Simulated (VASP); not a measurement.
Input of a VASP 6.6.1 run:

Contents of INCAR:

```
PREC     = Accurate       # precision mode
ENCUT    = 520            # plane-wave cutoff, eV
EDIFF    = 1E-6           # SCF threshold, eV
ISMEAR   = 0              # smearing method
SIGMA    = 0.01           # smearing width, eV
LREAL    = F              # projectors in reciprocal space
LASPH    = T              # aspherical terms in the spheres
NELM     = 120            # most SCF steps
ALGO     = Normal         # electronic algorithm
ISIF     = 2              # what is computed and relaxed
LWAVE    = F              # write WAVECAR
LCHARG   = F              # write CHGCAR
LDIPOL   = T            
IDIPOL   = 3            
DIPOL    = 0.5 0.5 0.321
GGA      = PS             # functional
NBANDS   = 16             # bands
GGA_COMPAT= F            
NELMDL   = -8
```

The input KPOINTS:

```
regular mesh
0
Gamma
  6 6 1
```

The input POSCAR:

```
Si2HF
1.0
    3.8933036668      0.0000000000      0.0000000000
   -1.9466518334      3.3716998801      0.0000000000
    0.0000000000      0.0000000000     31.0516000000
Si H F
2 1 1
Direct
    0.3333333333      0.6666666667      0.3335710816
    0.6666666667      0.3333333333      0.3106869026
    0.3333333333      0.6666666667      0.3816887294
    0.6666666667      0.3333333333      0.2590176683
```

Potentials or basis: VASP PAW PBE potentials, release 64 (Si, H, F).

Run with:

```console
$ cat potpaw_PBE.64/Si/POTCAR potpaw_PBE.64/H/POTCAR potpaw_PBE.64/F/POTCAR > POTCAR
$ mpirun -np 1 vasp_std > vasp.out
```

(1) What does it give for the largest force?

(2) Predict the band gap on the k mesh.

## Answers

(1) 0.540 eV/Å.

(2) 1.57 eV.

Caveat: the PAW data sets were made with another functional, which shifts forces and pressure a little.

The PBEsol single point behind this (4 atoms in its input) took 2 min (wall time) on one MPI rank of Intel Xeon 8481C. The host was shared with other jobs.
